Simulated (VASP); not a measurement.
Write the native input for VASP 6.6.1 that does the following.

```
Task                   : single point
Functional             : PBE
Potentials or basis    : VASP PAW PBE potentials, release 64 (Ti_sv, Te)
Cutoff                 : 520 eV
k mesh                 : 5 × 5 × 5
Occupations            : gaussian, width 0.05 eV
Spin                   : collinear spin, ferromagnetic start
Starting moments       : [2.0, 0.0] μB
Hubbard terms          : Ti d U = 8.0 eV, J = 0.5 eV
Dipole correction      : no
LDAUTYPE               : 1
Hund's J               : 0.5
Further INCAR settings : ALGO = Normal; EDIFF = 1e-07; NBANDS = 20
```

The structure of TiTe lies in POSCAR:

```
TiTe
1.0
    0.0000000000      3.0500668100      3.0500668100
    3.0500668100      0.0000000000      3.0500668100
    3.0500668100      3.0500668100      0.0000000000
Ti Te
1 1
Direct
    0.5000000000      0.5000000000      0.5000000000
    0.0000000000      0.0000000000      0.0000000000
```

The input as run:

INCAR

```
SYSTEM = TiTe
PREC     = Accurate       ! precision mode
ENCUT    = 520            ! plane-wave cutoff, eV
EDIFF    = 1E-7           ! SCF threshold, eV
ISMEAR   = 0              ! smearing method
SIGMA    = 0.05           ! smearing width, eV
LREAL    = .False.        ! projectors in reciprocal space
LASPH    = .True.         ! aspherical terms in the spheres
NELM     = 150            ! most SCF steps
ALGO     = Normal         ! electronic algorithm
ISIF     = 2              ! what is computed and relaxed
LWAVE    = .False.        ! write WAVECAR
LCHARG   = .True.         ! write CHGCAR
ISPIN    = 2              ! spin polarisation
MAGMOM   = 2 0            ! initial moments
LORBIT   = 11             ! projections on sites
LMAXMIX  = 4              ! l up to which the mixer works
LDAU     = .True.         ! DFT+U
LDAUTYPE = 1            
LDAUL    = 2 -1           ! shell
LDAUU    = 8 0            ! U, eV
LDAUJ    = 0.5 0        
LDAUPRINT= 1            
GGA      = PE             ! functional
LELF     = .True.         ! ELF
LVHAR    = .True.       
NBANDS   = 20             ! bands
```

KPOINTS

```
regular mesh
0
Gamma
  5 5 5
  0 0 0
```

Potentials or basis: VASP PAW PBE potentials, release 64 (Ti_sv, Te).

The run is started by

```sh
$ cat potpaw_PBE.64/Ti_sv/POTCAR potpaw_PBE.64/Te/POTCAR > POTCAR
$ mpirun -np 1 vasp_std > vasp.out
```

Results of the run:

```yaml
Pressure: -1.4 GPa
Band_gap_on_the_k_mesh: zero (filled and empty bands overlap)
Net_moment: 2.00 μB per cell
Site_moments: Ti +1.72; Te -0.10 μB
Valence_electrons_inside_the_program's_atomic_spheres: Ti 10.03; Te 3.47
```

Caveat: spin-orbit coupling is left out, which moves the levels of the heavy elements; the U is typed as a test and isn't derived for this compound.

Wall time 69 s on 1 thread of AMD EPYC 7R13 (shared host), peak memory 0.18 GiB.
